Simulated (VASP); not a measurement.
# AlB2Sb3 in VASP: further runs, part 2 of 2

VASP 6.6.1. Earlier steps stand in the parts before.

## Step 5: Relaxation of cell and atoms, PBE

This run uses another cell than the first one, of 19.26 Å³/atom.

INCAR reads:

```
SYSTEM = AlB2Sb3
  ALGO = Normal
  EDIFF = 1E-7
  EDIFFG = -0.08
  ENCUT = 500
  GGA = PE
  GGA_COMPAT = .FALSE.
  IBRION = 2
  ISIF = 3
  ISMEAR = 0
  LASPH = .TRUE.
  LCHARG = .FALSE.
  LREAL = .FALSE.
  LWAVE = .FALSE.
  NELM = 120
  NELMIN = 4
  NSW = 36
  PREC = Accurate
  SIGMA = 0.2
```

KPOINTS reads:

```
k-points
0
G
  3 3 5
  0 0 0
```

POSCAR reads:

```
AlB2Sb3
1.0
    3.0745934000     -5.3312277800      0.0000000000
    3.0745934000      5.3312277800      0.0000000000
   -0.0738266200      0.0000000000      3.5245789800
Al B Sb
1 2 3
Direct
    0.0000000000      0.0000000000      0.0000000000
    0.6670000000      0.3330000000      0.0000000000
    0.3330000000      0.6670000000      0.0000000000
    0.0000000000      0.5000000000      0.5000000000
    0.5000000000      0.0000000000      0.5000000000
    0.5000000000      0.5000000000      0.5000000000
```

Potentials or basis: VASP PAW PBE potentials, release 64 (Al, B, Sb).

Launch:

```sh
cat potpaw_PBE.64/Al/POTCAR potpaw_PBE.64/B/POTCAR potpaw_PBE.64/Sb/POTCAR > POTCAR
mpirun -np 1 vasp_std > vasp.out
```

OUTCAR:

```text
SYSTEM = AlB2Sb3
   EDIFF = 1E-7
   EDIFFG = -0.08
   ENCUT = 500
   GGA = PE
   IBRION = 2
   ISIF = 3
   ISMEAR = 0
   LASPH = .TRUE.
   LREAL = .FALSE.
   NELM = 120
   NELMIN = 4
   NSW = 36
   PREC = Accurate

 ion  position               nearest neighbor table
   1  0.000  0.000  0.000-   6 3.51   6 3.51   4 3.53   4 3.53   5 3.53   5 3.53   4 3.56   5 3.56
                             5 3.56   4 3.56
   2  0.667  0.333  0.000-   4 2.48   5 2.48   6 2.51   6 2.51   5 2.52   4 2.52
   3  0.333  0.667  0.000-   5 2.48   4 2.48   6 2.51   6 2.51   5 2.52   4 2.52
   4  0.000  0.500  0.500-   3 2.48   2 2.48   2 2.52   3 2.52   5 3.07   5 3.07   6 3.08   6 3.08
                             1 3.53   1 3.53   1 3.56   1 3.56
   5  0.500  0.000  0.500-   2 2.48   3 2.48   2 2.52   3 2.52   4 3.07   4 3.07   6 3.08   6 3.08
                             1 3.53   1 3.53   1 3.56   1 3.56
   6  0.500  0.500  0.500-   2 2.51   3 2.51   2 2.51   3 2.51   4 3.08   5 3.08   5 3.08   4 3.08
                             1 3.51   1 3.51

  LATTYP: Found a base centered monoclinic cell.
 ALAT       =     6.1491868000
 B/A-ratio  =     1.7339618891
 C/A-ratio  =     0.5733037887
 COS(beta)  =    -0.0209416303

  Lattice vectors:

 A1 = (   3.0745934000,  -5.3312277800,   0.0000000000)
 A2 = (   3.0745934000,   5.3312277800,   0.0000000000)
 A3 = (  -0.0738266200,   0.0000000000,   3.5245789800)

Analysis of symmetry for initial positions (statically):
=====================================================================
 Subroutine PRICEL returns:
 Original cell was already a primitive cell.

 Routine SETGRP: Setting up the symmetry group for a
 base centered monoclinic supercell.

 Subroutine GETGRP returns: Found  4 space group operations
 (whereof  4 operations were pure point group operations)
 out of a pool of  4 trial point group operations.

The static configuration has the point symmetry C_2h.

Analysis of symmetry for dynamics (positions and initial velocities):
=====================================================================
 Subroutine PRICEL returns:
 Original cell was already a primitive cell.

 Routine SETGRP: Setting up the symmetry group for a
 base centered monoclinic supercell.

 Subroutine GETGRP returns: Found  4 space group operations
[... 109 lines left out ...]
   ISYM   =      2    0-nonsym 1-usesym 2-fastsym
   POTIM  = 0.5000    time-step for ionic-motion
   TEBEG  =    0.0;   TEEND  =   0.0 temperature during run
   PSTRESS=    0.0 pullay stress
   NELECT =      24.0000    total number of electrons
   NUPDOWN=      -1.0000    fix difference up-down
   EMIN   =  10.00;   EMAX   =-10.00  energy-range for DOS
   EFERMI =   0.00;   METHOD = LEGACY
   ISMEAR =     0;   SIGMA  =   0.20  broadening in eV -4-tet -1-fermi 0-gaus
   EFERMI_NEDOS =   21; number of points for ismear=-14 and -15
   IALGO  =     38    algorithm
   IMIX   =      4    mixing-type and parameters
     AMIX     =   0.40;   BMIX     =  1.00
     AMIX_MAG =   1.60;   BMIX_MAG =  1.00
  volume/ion in A,a.u.               =      19.26       129.96
  Fermi-wavevector in a.u.,A,eV,Ry     =   0.969530  1.832146 12.789315  0.939988
  Thomas-Fermi vector in A             =   2.099590
   LORBIT       =      0    0 simple, 1 ext, 2 COOP (PROOUT), +10 PAW based schemes
   GGA     = PE    functional components
   LHFCALC =     F    Hartree Fock is set to
   AEXX    =    0.0000 exact exchange contribution
   IVDW    =     0    specifies the selected vdW correction
   LEPSILON=     F    determine dielectric tensor
   LRPA    =     F    only Hartree local field effects (RPA)
 conjugate gradient relaxation of ions
 non-spin polarized calculation
 Gauss-broadening in eV      SIGMA  =   0.20
  energy-cutoff  :      500.00
  volume of cell :      115.55
 maximum number of plane-waves:      2948
 NGX is ok and might be reduce to    48
   NGX = 23   NGY = 23   NGZ = 13

--------------------------------------- Ionic step        1  -------------------------------------------

 number of electron      24.0000000 magnetization

 Free energy of the ion-electron system (eV)
  ---------------------------------------------------
  ext. energy  EPLUGINS =         0.00000000
  ---------------------------------------------------
  free energy    TOTEN  =       -23.20024171 eV

  energy without entropy =      -23.13983428  energy(sigma->0) =      -23.17003800

 E-fermi :   8.0127     XC(G=0): -10.2909

 val. band max:        7.9544128238   @ k =   0.3333   0.3333   0.4000
 cond. band min:       8.0525051969   @ k =   0.3333   0.0000   0.2000
 fundamental gap:      0.0980923732
 Fermi energy:         8.0127119755

 k-point     1 :       0.0000    0.0000    0.0000
  band No.  band energies     occupation
      1      -5.9014      2.00000
      2      -1.5413      2.00000
      3      -1.5073      2.00000
      4      -1.5068      2.00000
      5       2.4883      2.00000
      6       2.4989      2.00000
[... 372 lines left out ...]
--------------------------------------- Ionic step        3  -------------------------------------------

 number of electron      24.0000001 magnetization

 Free energy of the ion-electron system (eV)
  ---------------------------------------------------
  ext. energy  EPLUGINS =         0.00000000
  ---------------------------------------------------
  free energy    TOTEN  =       -23.72115134 eV

  energy without entropy =      -23.66310161  energy(sigma->0) =      -23.69212648

 E-fermi :   7.0968     XC(G=0):  -9.9887

 val. band max:        7.0889330233   @ k =  -0.3333   0.3333   0.0000
 cond. band min:       7.1919645045   @ k =   0.3333   0.0000   0.4000
 fundamental gap:      0.1030314813
 Fermi energy:         7.0968455803

 k-point     1 :       0.0000    0.0000    0.0000
  band No.  band energies     occupation
      1      -6.1682      2.00000
      2      -2.5678      2.00000
      3      -2.5622      2.00000
      4      -2.1227      2.00000
      5       1.9323      2.00000
      6       1.9359      2.00000
[... 326 lines left out ...]
  FREE ENERGIE OF THE ION-ELECTRON SYSTEM (eV)
  ---------------------------------------------------
  free  energy   TOTEN  =       -23.7211513402 eV

  energy  without entropy=      -23.6631016098  energy(sigma->0) =      -23.69212648

 reached required accuracy - stopping structural energy minimisation
```

Run time: 1.8 min. Hardware: 1 thread of Intel Xeon 8481C, shared host; peak memory 0.26 GiB.

What came out:

```yaml
Free_energy: -23.7212 eV
Relaxed_volume: 20.63 Å³/atom
Relaxed_cell: a = 6.510 Å, b = 6.510 Å, c = 3.373 Å, α = 90.50°, β = 90.50°, γ = 120.00°
Space_group_after_relaxing_to_0.1_Å: C2/m (No. 12)
Energy_gained_by_relaxing: 86.8 meV/atom
Ionic_steps: 3
Pressure_after_relaxing: -0.2 GPa
Band_gap_on_the_k_mesh: zero (bands 12 and 13 overlap by 1.36 eV)
```

Forces in eV/Å, atoms in the order of the input:
```
Al   0.000  0.000  0.000
B    0.000  0.003  0.000
B    0.000 -0.003  0.000
Sb   0.000  0.000  0.000
Sb   0.000  0.000  0.000
Sb   0.000  0.000  0.000
```

The path:
| step | energy change (eV) | largest force (eV/Å) | pressure (GPa) | volume (Å³) |
| --- | --- | --- | --- | --- |
| 1 | 0.0000 | 0.0114 | 4.51 | 115.55 |
| 2 | -0.5184 | 0.0029 | -0.41 | 124.36 |
| 3 | -0.5209 | 0.0028 | -0.23 | 123.77 |

Final structure:
```
Al B Sb
1.0
     3.25508   -5.63757    0.00898
     3.25508    5.63757    0.00898
    -0.06786    0.00000    3.37208
Al B Sb
1 2 3
Direct
  0.00000 0.00000 0.00000
  0.66695 0.33305 0.00000
  0.33305 0.66695 0.00000
  0.00000 0.50000 0.50000
  0.50000 0.00000 0.50000
  0.50000 0.50000 0.50000
```

Levels at points of the mesh, in eV from the Fermi level:
| k point | band 10 | band 11 | band 12 | band 13 | band 14 | band 15 |
| --- | --- | --- | --- | --- | --- | --- |
| (0.00, 0.00, 0.00) | -0.13 | -0.12 | 0.98 | 2.07 | 3.30 | 3.40 |

Caveat: the k points lie up to 0.37 Å⁻¹ apart in the final cell, too coarse for converged energies and pressures of a metal; spin-orbit coupling is left out, which moves the levels of the heavy elements.

## Step 6: Single point, PBE

This run uses another cell than the first one, of 20.43 Å³/atom.

INCAR reads:

```
SYSTEM = AlB2Sb3
  PREC = Accurate
  ENCUT = 500
  EDIFF = 1E-6
  ISMEAR = 0
  SIGMA = 0.2
  LREAL = .False.
  LASPH = .True.
  NELM = 120
  ALGO = Normal
  ISIF = 2
  LWAVE = .False.
  LCHARG = .True.
  GGA = PE
  LELF = .True.
  LVHAR = .True.
  NBANDS = 21
  GGA_COMPAT = .False.
```

KPOINTS reads:

```
regular mesh
0
Gamma
  3 3 5
  0 0 0
```

POSCAR reads:

```
AlB2Sb3
1.0
    6.4800600753      0.0000000000      0.0000000000
   -3.2400300376      5.6118966433      0.0000000000
    0.0000000000      0.0000000000      3.3715807174
Al B Sb
1 2 3
Direct
    0.0000000000      0.0000000000      0.0000000000
    0.3333333333      0.6666666667      0.0000000000
    0.6666666667      0.3333333333      0.0000000000
    0.5000000000      0.0000000000      0.5000000000
    0.5000000000      0.5000000000      0.5000000000
    0.0000000000      0.5000000000      0.5000000000
```

Potentials or basis: VASP PAW PBE potentials, release 64 (Al, B, Sb).

Launch:

```sh
cat potpaw_PBE.64/Al/POTCAR potpaw_PBE.64/B/POTCAR potpaw_PBE.64/Sb/POTCAR > POTCAR
mpirun -np 1 vasp_std > vasp.out
```

Wall time 27 s (1 thread of Intel Xeon 8481C, shared host); peak memory 0.25 GiB.

The run converged. Its results:

| Property | Result |
| --- | --- |
| Free energy | -23.7221 eV |
| Pressure | 0.3 GPa |
| Band gap on the k mesh | zero (bands 12 and 13 overlap by 1.36 eV) |

Stress tensor (GPa, compression positive):
```
0.32 0.00 0.00
0.00 0.32 0.00
0.00 0.00 0.18
```

Levels at points of the mesh, in eV from the Fermi level:
```tsv
k point	band 8	band 9	band 10	band 11	band 12	band 13	band 14	band 15	band 16	band 17
(0.00, 0.00, 0.00)	-1.86	-0.10	-0.10	-0.09	0.95	2.12	3.40	3.40	3.46	3.46
```

Caveat: the k points lie up to 0.37 Å⁻¹ apart, too coarse for converged energies and pressures of a metal; spin-orbit coupling is left out, which moves the levels of the heavy elements.

## Step 7: Single point, PBE

This run uses another cell than the first one, of 20.61 Å³/atom.

INCAR: that of step 6 with these lines changed.

```diff
@@ -12,6 +12,4 @@
   LWAVE = .False.
-  LCHARG = .True.
+  LCHARG = .False.
   GGA = PE
-  LELF = .True.
-  LVHAR = .True.
   NBANDS = 21
```

KPOINTS reads:

```
Automatic mesh
0
Gamma
  4 4 3
  0 0 0
```

POSCAR reads:

```
AlB2Sb3
1.0
    5.3109609901     -0.0000000031      0.0000000000
   -2.6554804924      4.5994271374      0.0000000000
    0.0000000000      0.0000000000      5.0633805593
Al B Sb
1 2 3
Direct
    0.0000000000      0.0000000000      0.5000000000
    0.3333333333      0.6666666667      0.4961555644
    0.6666666667      0.3333333333      0.5038444356
    0.3333333333      0.6666666667      0.9912562803
    0.6666666667      0.3333333333      0.0087437197
    0.0000000000      0.0000000000      0.0000000000
```

Launch:

```sh
cat potpaw_PBE.64/Al/POTCAR potpaw_PBE.64/B/POTCAR potpaw_PBE.64/Sb/POTCAR > POTCAR
mpirun -np 1 vasp_std > vasp.out
```

Wall time 23 s (1 thread of Intel Xeon 8481C, shared host); peak memory 0.25 GiB.

Results (log left out):

- Free energy: -21.7507 eV
- Pressure: 0.4 GPa
- Largest force: 0.024 eV/Å
- Band gap on the k mesh: zero (bands 12 and 13 overlap by 0.99 eV)

Forces on the atoms (eV/Å):
```
Al   0.000  0.000  0.000
B    0.000  0.000  0.004
B    0.000  0.000 -0.004
Sb   0.000  0.000  0.024
Sb   0.000  0.000 -0.024
Sb   0.000  0.000  0.000
```

Stress tensor (GPa, compression positive):
```
0.31 0.00 0.00
0.00 0.31 0.00
0.00 0.00 0.46
```

Levels at points of the mesh, in eV from the Fermi level:
| k point | band 10 | band 11 | band 12 | band 13 | band 14 | band 15 | band 16 | band 17 |
| --- | --- | --- | --- | --- | --- | --- | --- | --- |
| (0.00, 0.00, 0.00) | -1.85 | -1.80 | -1.45 | 0.58 | 0.83 | 0.83 | 1.43 | 1.43 |
| (0.50, 0.00, 0.00) | -1.43 | -0.56 | -0.44 | -0.44 | 1.23 | 1.57 | 2.28 | 3.76 |

Caveat: the k points lie up to 0.41 Å⁻¹ apart, too coarse for converged energies and pressures of a metal; spin-orbit coupling is left out, which moves the levels of the heavy elements.

## Step 8: Summary

| task | cell | k mesh | gap on the mesh (eV) | pressure (GPa) | largest force (eV/Å) |
| --- | --- | --- | --- | --- | --- |
| single point | a = 6.590, b = 6.590, c = 3.314 Å, angles 90.0, 90.0, 120.0°, 6 atoms, atomic positions A | 4 × 4 × 3 | none | -0.1 | 0.01 |
| single point | a = 6.570, b = 6.570, c = 3.273 Å, angles 90.0, 90.0, 120.0°, 6 atoms, atomic positions B | 3 × 3 × 4 | none | -0.1 | 0.02 |
| single point | a = 5.989, b = 5.989, c = 5.533 Å, angles 90.0, 90.0, 120.0°, 6 atoms, atomic positions C | 4 × 4 × 4 | none | 0.0 | 0.03 |
| relaxation of cell and atoms | relaxed from a = 6.154, b = 6.154, c = 3.525 Å, angles 90.6, 90.6, 120.1°, 6 atoms, atomic positions D | 3 × 3 × 5 | none | -0.2 | - |
| single point | a = 6.480, b = 6.480, c = 3.372 Å, angles 90.0, 90.0, 120.0°, 6 atoms, atomic positions E | 3 × 3 × 5 | none | 0.3 | - |
| single point | a = 5.311, b = 5.311, c = 5.063 Å, angles 90.0, 90.0, 120.0°, 6 atoms, atomic positions F | 4 × 4 × 3 | none | 0.4 | 0.02 |

Alike in all rows: level PBE; potentials or basis VASP PAW PBE potentials, release 64 (Al, B, Sb); no spin polarisation; cutoff (eV) 500; smearing gaussian 0.2 eV.

Caveats: some runs use coarse meshes; spin-orbit coupling is left out, which moves the levels of the heavy elements.

Absolute energies hang on the potentials; compare differences alone.

The gap in the log of VASP goes by the Fermi energy; the results here count the filled bands.